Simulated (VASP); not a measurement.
The system is NaCd.

```
Na Cd
1.0
     0.00000    2.85140    2.85140
     2.85140    0.00000    2.85140
     2.85140    2.85140    0.00000
Na Cd
1 1
Direct
  0.50000 0.50000 0.50000
  0.00000 0.00000 0.00000
```

The cell was generated, and may not be a known phase.

- Program: VASP 6.6.1
- Task: relaxation of cell and atoms
- Functional: PBE
- Potentials or basis: VASP PAW PBE potentials, release 64 (Na_pv, Cd)
- Cutoff: 500 eV
- k mesh: 6 × 6 × 6
- Occupations: gaussian, width 0.1 eV
- Spin: no spin polarisation

At the start: pressure 8.3 GPa; volume 23.18 Å³/atom.

Q: Where does the relaxation end?

A: Over 4 steps the energy falls by 161.8 meV/atom and the volume is 31.05 Å³/atom (+33.9 %); space group Fm-3m (No. 225, to 0.1 Å) before and after.

The path:
| step | energy change (eV) | largest force (eV/Å) | pressure (GPa) | volume (Å³) |
| --- | --- | --- | --- | --- |
| 1 | 0.0000 | 0.0000 | 8.29 | 46.37 |
| 2 | -0.2698 | 0.0000 | 2.56 | 54.89 |
| 3 | -0.3197 | 0.0000 | 0.58 | 60.23 |
| 4 | -0.3235 | 0.0000 | 0.08 | 62.09 |

Final structure:
```xyz
2
Lattice="0.0000 3.1430 3.1430 3.1430 0.0000 3.1430 3.1430 3.1430 0.0000" Properties=species:S:1:pos:R:3 pbc="T T T"
Na    3.1430    3.1430    3.1430
Cd    3.1430    6.2859    3.1430
```

Caveat: the volume moved by over 15 % at a fixed basis, so the end points are rough.

Timing: the PBE cell relaxation behind this (2 atoms in its input) took 22 s (wall time) on one MPI rank of Intel Xeon 8481C. Command: `mpirun -np 1 vasp_std > vasp.out`. The host was shared with other jobs.
